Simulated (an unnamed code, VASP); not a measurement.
**MnHg: VASP beside the unnamed code**

```xyz
2
Lattice="3.2880 0.0000 0.0000 0.0000 3.2880 0.0000 0.0000 0.0000 3.3130" Properties=species:S:1:pos:R:3 pbc="T T T"
Mn    1.6440    1.6440    1.6565
Hg    0.0000    0.0000    0.0000
```

Alike in both runs: task electric field gradients; functional PBE; k mesh 11 × 11 × 11; occupations fermi-dirac, width 0.05 eV; collinear spin.

```csv
,VASP,unnamed code
version,VASP 6.6.1,unnamed code
potentials or method,"VASP PAW PBE potentials, release 64 (Mn_pv, Hg)","PAW with the unnamed code's default frozen-core files, scalar-relativistic"
plane-wave cutoff (eV),520,420
valence electrons in the cell,25,35
```

VASP gave:

| Quantity | Value |
| --- | --- |
| pressure (GPa) | 2.5 |
| net moment per atom (μB) | 1.95 |
| size of the moment on the site where the two differ most (μB) | 3.81 |
| size of Vzz on the site where it differs most (V/Å²) | 1.4 |

Question: Which values does the unnamed code return?

Answer: Pressure (GPa): 1.9; net moment per atom (μB): 1.94; size of the moment on the site where the two differ most (μB): 3.85; size of Vzz on the site where it differs most (V/Å²): 1.8.

Site moments also hang on the region over which each program counts them. VASP's potentials hold 25 valence electrons a cell and the unnamed code's 35, so a difference there can come from the potentials and not from the codes.

Neither program's run includes spin-orbit coupling.
